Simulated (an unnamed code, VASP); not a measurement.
# Co: VASP beside the unnamed code

```
Co
1.0
     2.45642    0.00000    0.00000
    -1.22821    2.12732    0.00000
     0.00000    0.00000   20.95426
Co
4
Cartesian
  0.0000 1.4182 7.5000
  1.2282 0.7091 9.4848
  0.0000 1.4182 11.4695
  1.2282 0.7091 13.4543
```

Alike in both runs: task single point; functional PBEsol; k mesh 15 × 15 × 1; occupations gaussian, width 0.1 eV; collinear spin.

|  | VASP | unnamed code |
| --- | --- | --- |
| version | VASP 6.6.1 | unnamed code |
| potentials or method | VASP PAW PBE potentials, release 64 (Co) | scalar-relativistic, plane waves, PAW |
| plane-wave cutoff (eV) | 520 | 420 |
| valence electrons in the cell | 36 | 68 |

|  | VASP | unnamed code | unnamed code less VASP |
| --- | --- | --- | --- |
| gap on the k mesh at the Fermi level (eV) | none | none | - |
| rms of the force components (eV/Å) | 0.312 | 0.310 | -0.0018 |
| net moment per atom (μB) | 1.68 | 1.69 | +0.007 |
| size of the moment on the site where the two differ most (μB) | 1.64 | 1.70 | +0.061 |
| work function, face that differs most (eV) | 5.12 | 5.14 | +0.017 |

VASP's potentials were made for PBE, not for PBEsol. Site moments also hang on the region over which each program counts them. Atom by atom the forces differ by 0.012 eV/Å (rms over components). A gap of «none» marks a metal or a gap that the smearing closes. VASP's potentials hold 36 valence electrons a cell and the unnamed code's 68, so a difference there can come from the potentials and not from the codes. The unnamed code's warnings: xc potential rough in thin density.

Run times:

- unnamed code: 24 s of wall time on 2 threads of an Intel Xeon Platinum 8259CL (Skylake/Cascade Lake), started by `dft run input.yaml --threads 2 --pin off --max-ram 5120MiB --backend cpu --events-out ev --progress --plain --runs-dir out`.

Each run was timed once on a host shared with other jobs, which can slow it. A time includes anything else that the run computed. The unnamed code was a development build. These times show the scale of the cost.
